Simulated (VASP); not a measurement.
SiW3:

```xyz
4
Lattice="-2.6062 2.6062 2.6062 2.6062 -2.6062 2.6062 2.6062 2.6062 -2.6062" Properties=species:S:1:pos:R:3 pbc="T T T"
Si    0.0000    0.0000    0.0000
W     0.0000    0.0000    2.6062
W     0.0000    2.6062    0.0000
W     2.6062    0.0000    0.0000
```

Base run:

| Item | Value |
| --- | --- |
| Program | VASP 6.6.1 |
| Functional | PBE |
| Potentials or basis | VASP PAW PBE potentials, release 64 (Si, W_sv) |
| Cutoff | 500 eV |
| k mesh | 5 × 5 × 5 |
| Occupations | fermi-dirac, width 0.1 eV |
| Spin | no spin polarisation |

Its results: band gap on the k mesh zero (bands 23 and 24 overlap by 1.13 eV); pressure -1.0 GPa.

Question: After a change of settings the same cell gave: band gap on the k mesh zero (bands 23 and 24 overlap by 0.39 eV); pressure -2.4 GPa. Which change was it?
A. k mesh from 5 × 5 × 5 to 4 × 4 × 4
B. k mesh from 5 × 5 × 5 to 6 × 6 × 6
C. k mesh from 5 × 5 × 5 to 3 × 3 × 3

Answer: C.

Caveats: some runs use coarse meshes; spin-orbit coupling is left out, which moves the levels of the heavy elements.

Cost: 4 timed runs behind this (PBE single point; inputs of 4 atoms) took 22 to 53 s of wall time each, on one MPI rank of Intel Xeon Platinum 8259CL (Skylake/Cascade Lake). Launch command: `mpirun -np 1 vasp_std > vasp.out`. The hosts were shared with other jobs, which can slow a run.
